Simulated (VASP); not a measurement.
Write the native input for VASP 6.6.1 that does the following.

- Task: single point
- Functional: PBE
- Potentials or basis: VASP PAW PBE potentials, release 64 (Pt)
- Cutoff: 500 eV
- k mesh: 7 × 7 × 7
- Occupations: gaussian, width 0.1 eV
- Spin: no spin polarisation
- Dipole correction: no
- Further INCAR settings: ALGO = Normal; EDIFF = 1e-06; NBANDS = 17

The structure of Pt lies in POSCAR:

```
Pt
1.0
    0.0000000000      2.8862835408      2.8862835408
    2.8862835408      0.0000000000      2.8862835408
    2.8862835408      2.8862835408      0.0000000000
Pt
2
Direct
    0.0000000000      0.0000000000      0.0000000000
    0.2500000000      0.2500000000      0.2500000000
```

This isn't the form of Pt at room conditions, which is fcc.

These files were run (other wordings do the same):

INCAR

```
PREC = Accurate ; ENCUT = 500
EDIFF = 1E-6 ; ISMEAR = 0
SIGMA = 0.1 ; LREAL = False
LASPH = True ; NELM = 120
ALGO = Normal ; ISIF = 2
LWAVE = False ; LCHARG = False
GGA = PE ; NBANDS = 17
GGA_COMPAT = False
```

KPOINTS

```
regular mesh
0
Gamma
  7 7 7
```

Potentials or basis: VASP PAW PBE potentials, release 64 (Pt).

Launch:

```bash
$ cat potpaw_PBE.64/Pt/POTCAR > POTCAR
$ mpirun -np 1 vasp_std > vasp.out
```

It gave:

```
Pressure               : -0.4 GPa
Band gap on the k mesh : zero (bands 10 and 11 overlap by 0.56 eV)
```

Caveat: spin-orbit coupling is left out, which moves the levels of the heavy elements.

It took 14 s on 1 thread of Intel Xeon 8481C, with other jobs on the host, peak memory 0.17 GiB.
